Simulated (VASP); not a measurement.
Set up this calculation in VASP 6.6.1, as the native input.

```yaml
Task: single point
Functional: r2SCAN
Potentials_or_basis: VASP PAW PBE potentials, release 64 (B, N)
Cutoff: 520 eV
k_mesh: 12 × 12 × 4
Occupations: gaussian, width 0.02 eV
Spin: no spin polarisation
Dipole_correction: no
Further_INCAR_settings: ALGO = Normal; EDIFF = 1e-06; NBANDS = 16
```

Crystal: BN.

```
B N
1.0
     2.35087    0.00000    0.00000
    -1.17544    2.03591    0.00000
     0.00000    0.00000    7.12174
B N
2 2
Cartesian
  0.0000 1.3573 1.7804
  1.1754 0.6786 5.3413
  0.0000 1.3573 5.3413
  1.1754 0.6786 1.7804
```

This cell differs from its parent crystal: biaxial strain in the a-b plane: -6.0 %.

One way to write it, as run:

POSCAR

```
BN
1.0
    2.3508708835      0.0000000000      0.0000000000
   -1.1754354418      2.0359139061      0.0000000000
    0.0000000000      0.0000000000      7.1217361555
B N
2 2
Direct
    0.3333333333      0.6666666667      0.2500000000
    0.6666666667      0.3333333333      0.7500000000
    0.3333333333      0.6666666667      0.7500000000
    0.6666666667      0.3333333333      0.2500000000
```

INCAR.step1

```
SYSTEM = BN
PREC     = Accurate       ! precision mode
ENCUT    = 520            ! plane-wave cutoff, eV
ISMEAR   = 0              ! smearing method
SIGMA    = 0.02           ! smearing width, eV
LREAL    = .False.        ! projectors in reciprocal space
LASPH    = .True.         ! aspherical terms in the spheres
NELM     = 60             ! most SCF steps
NBANDS   = 16             ! bands
GGA      = PE             ! functional
ALGO     = Normal         ! electronic algorithm
EDIFF    = 1E-4           ! SCF threshold, eV
LWAVE    = .True.         ! write WAVECAR
LCHARG   = .False.        ! write CHGCAR
```

INCAR.step2

```
SYSTEM = BN
PREC     = Accurate       ! precision mode
ENCUT    = 520            ! plane-wave cutoff, eV
EDIFF    = 1E-6           ! SCF threshold, eV
ISMEAR   = 0              ! smearing method
SIGMA    = 0.02           ! smearing width, eV
LREAL    = .False.        ! projectors in reciprocal space
LASPH    = .True.         ! aspherical terms in the spheres
NELM     = 60             ! most SCF steps
ALGO     = Normal         ! electronic algorithm
ISIF     = 2              ! what is computed and relaxed
LWAVE    = .False.        ! write WAVECAR
LCHARG   = .True.         ! write CHGCAR
METAGGA  = R2SCAN         ! meta-GGA
LMIXTAU  = .True.       
LELF     = .True.         ! ELF
LVHAR    = .True.       
NBANDS   = 16             ! bands
ISTART   = 1
```

KPOINTS

```
regular mesh
0
Gamma
  12 12 4
  0 0 0
```

Potentials or basis: VASP PAW PBE potentials, release 64 (B, N).

Launch:

```bash
$ cat potpaw_PBE.64/B/POTCAR potpaw_PBE.64/N/POTCAR > POTCAR
$ cp INCAR.step1 INCAR
$ mpirun -np 1 vasp_std > vasp.out
$ cp INCAR.step2 INCAR
$ mpirun -np 1 vasp_std > vasp.out
```

It gave:

The pressure is 55.9 GPa and the band gap on the k mesh is 4.96 eV (least direct gap 5.89 eV).

Caveat: the cell differs from its parent crystal (biaxial strain in the a-b plane: -6.0 %); the stress differs along the axes, from -1 to 84 GPa; the PAW data sets were made with another functional, which shifts forces and pressure a little.

Wall time 53 s on 1 thread of Intel(R) Xeon(R) 6975P-C (Granite Rapids) (shared host), peak memory 0.16 GiB.
